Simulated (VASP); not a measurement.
# CrI (Fm-3m) in VASP: single point with r2SCAN

Aim: the single point of CrI with r2SCAN.

Everything below comes from runs of VASP 6.6.1. Logs are shortened: lines on timing, memory, paths and dates and some standing lists are left out, and cuts for length are marked.

### 1 The cell of the first run

Symmetry: Fm-3m, No. 225, cubic system. The conventional cell has a = 6.039 Å, b = 6.039 Å, c = 6.039 Å, α = 90.00°, β = 90.00°, γ = 90.00°. Within 4.0 Å of Cr (site symmetry m-3m) lie 6 I at 3.02 Å. I (site symmetry m-3m) has 6 Cr at 3.02 Å within 4.0 Å.

### 2 Single point, r2SCAN, collinear spin, ferromagnetic start

Contents of POSCAR:

```
CrI
1.0
    0.0000000000      3.0196225821      3.0196225821
    3.0196225821      0.0000000000      3.0196225821
    3.0196225821      3.0196225821      0.0000000000
Cr I
1 1
Direct
    0.0000000000      0.0000000000      0.0000000000
    0.5000000000      0.5000000000      0.5000000000
```

Contents of INCAR.step1:

```
SYSTEM = CrI
PREC = Accurate
ENCUT = 550
ISMEAR = 0
SIGMA = 0.1
LREAL = .FALSE.
LASPH = .TRUE.
NELM = 200
ISPIN = 2
MAGMOM = 3 0
LMAXMIX = 4
NBANDS = 20
GGA = PE
ALGO = Normal
EDIFF = 1E-5
LWAVE = .TRUE.
LCHARG = .FALSE.
GGA_COMPAT = .FALSE.
```

Contents of INCAR.step2:

```
SYSTEM = CrI
PREC = Accurate
ENCUT = 550
EDIFF = 1E-6
ISMEAR = 0
SIGMA = 0.1
LREAL = .FALSE.
LASPH = .TRUE.
NELM = 200
ALGO = Normal
ISIF = 2
LWAVE = .FALSE.
LCHARG = .TRUE.
ISPIN = 2
MAGMOM = 3 0
LORBIT = 11
LMAXMIX = 4
METAGGA = R2SCAN
LMIXTAU = .TRUE.
LELF = .TRUE.
LVHAR = .TRUE.
NBANDS = 20
ISTART = 1
GGA_COMPAT = .FALSE.
```

Contents of KPOINTS:

```
Automatic mesh
0
G
  6 6 6
  0 0 0
```

Potentials or basis: VASP PAW PBE potentials, release 64 (Cr_pv, I).

Launch:

```bash
cat potpaw_PBE.64/Cr_pv/POTCAR potpaw_PBE.64/I/POTCAR > POTCAR
cp INCAR.step1 INCAR
mpirun -np 1 vasp_std > vasp.out
cp INCAR.step2 INCAR
mpirun -np 1 vasp_std > vasp.out
```

OUTCAR:

```text
SYSTEM = CrI
   PREC = Accurate
   ENCUT = 550
   EDIFF = 1E-6
   ISMEAR = 0
   LREAL = .FALSE.
   LASPH = .TRUE.
   NELM = 200
   ISIF = 2
   ISPIN = 2
   LORBIT = 11
   METAGGA = R2SCAN
   ISTART = 1

 ion  position               nearest neighbor table
   1  0.000  0.000  0.000-   2 3.02   2 3.02   2 3.02   2 3.02   2 3.02   2 3.02
   2  0.500  0.500  0.500-   1 3.02   1 3.02   1 3.02   1 3.02   1 3.02   1 3.02

  LATTYP: Found a face centered cubic cell.
 ALAT       =     6.0392451642

  Lattice vectors:

 A1 = (   0.0000000000,   3.0196225821,   3.0196225821)
 A2 = (   3.0196225821,   0.0000000000,   3.0196225821)
 A3 = (   3.0196225821,   3.0196225821,   0.0000000000)

Analysis of symmetry for initial positions (statically):
=====================================================================
 Subroutine PRICEL returns:
 Original cell was already a primitive cell.

 Routine SETGRP: Setting up the symmetry group for a
 face centered cubic supercell.

 Subroutine GETGRP returns: Found 48 space group operations
 (whereof 48 operations were pure point group operations)
 out of a pool of 48 trial point group operations.

The static configuration has the point symmetry O_h .

Analysis of symmetry for dynamics (positions and initial velocities):
=====================================================================
 Subroutine PRICEL returns:
 Original cell was already a primitive cell.

 Routine SETGRP: Setting up the symmetry group for a
 face centered cubic supercell.

 Subroutine GETGRP returns: Found 48 space group operations
 (whereof 48 operations were pure point group operations)
 out of a pool of 48 trial point group operations.

The dynamic configuration has the point symmetry O_h .

Analysis of structural, dynamic, and magnetic symmetry:
=====================================================================
 Subroutine PRICEL returns:
 Original cell was already a primitive cell.

 Routine SETGRP: Setting up the symmetry group for a
 face centered cubic supercell.

 Subroutine GETGRP returns: Found 48 space group operations
 (whereof 48 operations were pure point group operations)
 out of a pool of 48 trial point group operations.

The overall configuration has the point symmetry O_h .

 Subroutine INISYM returns: Found 48 space group operations
 (whereof 48 operations are pure point group operations),
 and found     1 'primitive' translations

----------------------------------------------------------------------------------------

                                     Primitive cell

  volume of cell :      55.0666

  direct lattice vectors                    reciprocal lattice vectors
     0.000000000  3.019622582  3.019622582    -0.165583607  0.165583607  0.165583607
     3.019622582  0.000000000  3.019622582     0.165583607 -0.165583607  0.165583607
     3.019622582  3.019622582  0.000000000     0.165583607  0.165583607 -0.165583607

  length of vectors
     4.270391209  4.270391209  4.270391209     0.286799221  0.286799221  0.286799221

  position of ions in fractional coordinates (direct lattice)
     0.000000000  0.000000000  0.000000000
     0.500000000  0.500000000  0.500000000

  ion indices of the primitive-cell ions
   primitive index   ion index
                 1           1
                 2           2

----------------------------------------------------------------------------------------

 KPOINTS: Automatic mesh

Automatic generation of k-mesh.
 Grid dimensions read from file:
 generate k-points for:    6    6    6

 Generating k-lattice:

  Cartesian coordinates                     Fractional coordinates (reciprocal lattice)
    -0.027597268  0.027597268  0.027597268     0.166666667  0.000000000  0.000000000
     0.027597268 -0.027597268  0.027597268     0.000000000  0.166666667  0.000000000
     0.027597268  0.027597268 -0.027597268     0.000000000  0.000000000  0.166666667

  Length of vectors
     0.047799870  0.047799870  0.047799870

  Shift w.r.t. Gamma in fractional coordinates (k-lattice)
     0.000000000  0.000000000  0.000000000

 Subroutine IBZKPT returns following result:
 ===========================================

 Found     16 irreducible k-points:

 Following reciprocal coordinates:
            Coordinates               Weight
  0.000000  0.000000  0.000000      1.000000
  0.166667  0.000000  0.000000      8.000000
  0.333333  0.000000  0.000000      8.000000
  0.500000  0.000000  0.000000      4.000000
  0.166667  0.166667  0.000000      6.000000
  0.333333  0.166667  0.000000     24.000000
[... 8 lines left out ...]
 -0.333333  0.333333  0.166667     24.000000
 -0.333333  0.500000  0.166667     12.000000
   k-points           NKPTS =     16   k-points in BZ     NKDIM =     16   number of bands    NBANDS=     20
   number of dos      NEDOS =    301   number of ions     NIONS =      2
   total plane-waves  NPLWV =  46656
   dimension x,y,z NGX =    36 NGY =   36 NGZ =   36
   dimension x,y,z NGXF=    72 NGYF=   72 NGZF=   72
   ions per type =               1   1
   NGX,Y,Z   is equivalent  to a cutoff of  14.01, 14.01, 14.01 a.u.
   NGXF,Y,Z  is equivalent  to a cutoff of  28.03, 28.03, 28.03 a.u.
 SYSTEM =  CrI
   PREC   = accura    normal or accurate (medium, high low for compatibility)
   ISTART =      1    job   : 0-new  1-cont  2-samecut
   ICHARG =      0    charge: 1-file 2-atom 10-const
   ISPIN  =      2    spin polarized calculation?
   LNONCOLLINEAR =      F non collinear calculations
   LSORBIT =      F    spin-orbit coupling
   LASPH  =      T    aspherical Exc in radial PAW
   ENCUT  =  550.0 eV  40.42 Ry    6.36 a.u.   8.17  8.17  8.17*2*pi/ulx,y,z
   NELM   =    200;   NELMIN=  2; NELMDL=  0     # of ELM steps
   EDIFF  = 0.1E-05   stopping-criterion for ELM
   LREAL  =      F    real-space projection
   EDIFFG = 0.1E-04   stopping-criterion for IOM
   NSW    =      0    number of steps for IOM
   IBRION =     -1    ionic relax: 0-MD 1-quasi-New 2-CG
   NFREE  =      0    steps in history (QN), initial steepest desc. (CG)
   ISIF   =      2    stress and relaxation
   ISYM   =      2    0-nonsym 1-usesym 2-fastsym
   POTIM  = 0.5000    time-step for ionic-motion
   TEBEG  =    0.0;   TEEND  =   0.0 temperature during run
   PSTRESS=    0.0 pullay stress
   NELECT =      19.0000    total number of electrons
   NUPDOWN=      -1.0000    fix difference up-down
   EMIN   =  10.00;   EMAX   =-10.00  energy-range for DOS
   EFERMI =   0.00;   METHOD = LEGACY
   ISMEAR =     0;   SIGMA  =   0.10  broadening in eV -4-tet -1-fermi 0-gaus
   EFERMI_NEDOS =   21; number of points for ismear=-14 and -15
   IALGO  =     38    algorithm
   IMIX   =      4    mixing-type and parameters
     AMIX     =   0.40;   BMIX     =  1.00
     AMIX_MAG =   1.60;   BMIX_MAG =  1.00
  volume/ion in A,a.u.               =      27.53       185.80
  Fermi-wavevector in a.u.,A,eV,Ry     =   1.148233  2.169846 17.938453  1.318439
  Thomas-Fermi vector in A             =   2.284909
   LORBIT       =     11    0 simple, 1 ext, 2 COOP (PROOUT), +10 PAW based schemes
   METAGGA = R2SCAN    functional components
   LHFCALC =     F    Hartree Fock is set to
   AEXX    =    0.0000 exact exchange contribution
   IVDW    =     0    specifies the selected vdW correction
   LEPSILON=     F    determine dielectric tensor
   LRPA    =     F    only Hartree local field effects (RPA)
 spin polarized calculation
 Gauss-broadening in eV      SIGMA  =   0.10
  energy-cutoff  :      550.00
  volume of cell :       55.07
 maximum number of plane-waves:      1639
 NGX is ok and might be reduce to    36

 number of electron      18.9999993 magnetization       4.9999999

 Free energy of the ion-electron system (eV)
  ---------------------------------------------------
  ext. energy  EPLUGINS =         0.00000000
  ---------------------------------------------------
  free energy    TOTEN  =       -39.68115915 eV

  energy without entropy =      -39.67481706  energy(sigma->0) =      -39.67798810

 E-fermi :   6.9075     XC(G=0):  -9.8823

 val. band max:        6.8629356398   @ k =  -0.3333   0.1667   0.0000
 cond. band min:       6.9375518212   @ k =   0.5000   0.3333   0.0000
 fundamental gap:      0.0746161814
 Fermi energy:         6.9075039989

 spin component 1

 k-point     1 :       0.0000    0.0000    0.0000
  band No.  band energies     occupation
      1     -38.8771      1.00000
      2     -38.8771      1.00000
      3     -38.8771      1.00000
      4      -9.0242      1.00000
      5       3.0203      1.00000
      6       3.0203      1.00000
[... 12 lines left out ...]
     19      14.5000      0.00000
     20      14.5000      0.00000
[... 323 lines left out ...]
 k-point    16 :      -0.3333    0.5000    0.1667
  band No.  band energies     occupation
      1     -38.8790      1.00000
      2     -38.8784      1.00000
      3     -38.8780      1.00000
      4      -8.2044      1.00000
      5       0.3861      1.00000
      6       1.1743      1.00000
[... 12 lines left out ...]
     19      17.1823      0.00000
     20      18.0932      0.00000
 Fermi energy:         6.9075039989

 spin component 2

 k-point     1 :       0.0000    0.0000    0.0000
  band No.  band energies     occupation
      1     -33.3738      1.00000
      2     -33.3738      1.00000
      3     -33.3738      1.00000
      4      -8.9221      1.00000
      5       3.1306      1.00000
      6       3.1306      1.00000
[... 12 lines left out ...]
     19      16.7405      0.00000
     20      16.7405      0.00000
[... 323 lines left out ...]
 k-point    16 :      -0.3333    0.5000    0.1667
  band No.  band energies     occupation
      1     -33.3766      1.00000
      2     -33.3757      1.00000
      3     -33.3752      1.00000
      4      -8.1614      1.00000
      5       0.6910      1.00000
      6       1.4693      1.00000
[... 12 lines left out ...]
     19      18.1753      0.00000
     20      18.2508      0.00000

------------------------ aborting loop because EDIFF is reached ----------------------------------------

  FORCE on cell =-STRESS in cart. coord.  units (eV):
  Direction    XX          YY          ZZ          XY          YZ          ZX
  --------------------------------------------------------------------------------------
  -------------------------------------------------------------------------------------
  Total        0.2753610      0.2753610      0.2753610      0.0000000      0.0000000     -0.0000000
  in kB        8.0117075      8.0117075      8.0117075      0.0000000      0.0000000     -0.0000000
  external PRESSURE =       8.0117075 kB  Pullay stress =       0.0000000 kB

 VOLUME and BASIS-vectors are now :
 -----------------------------------------------------------------------------
  energy-cutoff  :      550.00
  volume of cell :       55.07
      direct lattice vectors                 reciprocal lattice vectors
     0.000000000  3.019622582  3.019622582    -0.165583607  0.165583607  0.165583607
     3.019622582  0.000000000  3.019622582     0.165583607 -0.165583607  0.165583607
     3.019622582  3.019622582  0.000000000     0.165583607  0.165583607 -0.165583607

 POSITION                                       TOTAL-FORCE (eV/Angst)
 -----------------------------------------------------------------------------------
      0.00000      0.00000      0.00000         0.000000      0.000000      0.000000
      3.01962      3.01962      3.01962         0.000000     -0.000000     -0.000000
 -----------------------------------------------------------------------------------
    total drift:                                0.000000      0.000000      0.000000

  FREE ENERGIE OF THE ION-ELECTRON SYSTEM (eV)
  ---------------------------------------------------
  free  energy   TOTEN  =       -39.6811591482 eV

  energy  without entropy=      -39.6748170605  energy(sigma->0) =      -39.67798810

 total charge

# of ion       s       p       d       tot
------------------------------------------
    1        0.183   6.073   4.332  10.589
    2        1.505   2.816   0.044   4.365
--------------------------------------------------
tot          1.688   8.889   4.377  14.954

 magnetization (x)

# of ion       s       p       d       tot
------------------------------------------
    1        0.091   0.028   4.206   4.325
    2        0.019  -0.041   0.039   0.017
--------------------------------------------------
tot          0.109  -0.013   4.245   4.342
```

It took 3.3 min on 1 thread of Intel Xeon 8481C, shared host; peak memory 0.27 GiB.

Results:

```yaml
Free_energy: -39.6812 eV
Pressure: 0.8 GPa
Band_gap_on_the_k_mesh: zero (filled and empty bands overlap)
Net_moment: 5.00 μB per cell
Site_moments: Cr +4.33; I +0.02 μB
Valence_electrons_inside_the_program's_atomic_spheres: Cr 10.59; I 4.37
```

Caveat: the PAW data sets were made with another functional, which shifts forces and pressure a little; spin-orbit coupling is left out, which moves the levels of the heavy elements; semilocal functionals often make such compounds metallic where correlation or magnetic order opens a gap, which also shifts bond lengths.

The gap in the log of VASP goes by the Fermi energy; the results here count the filled bands.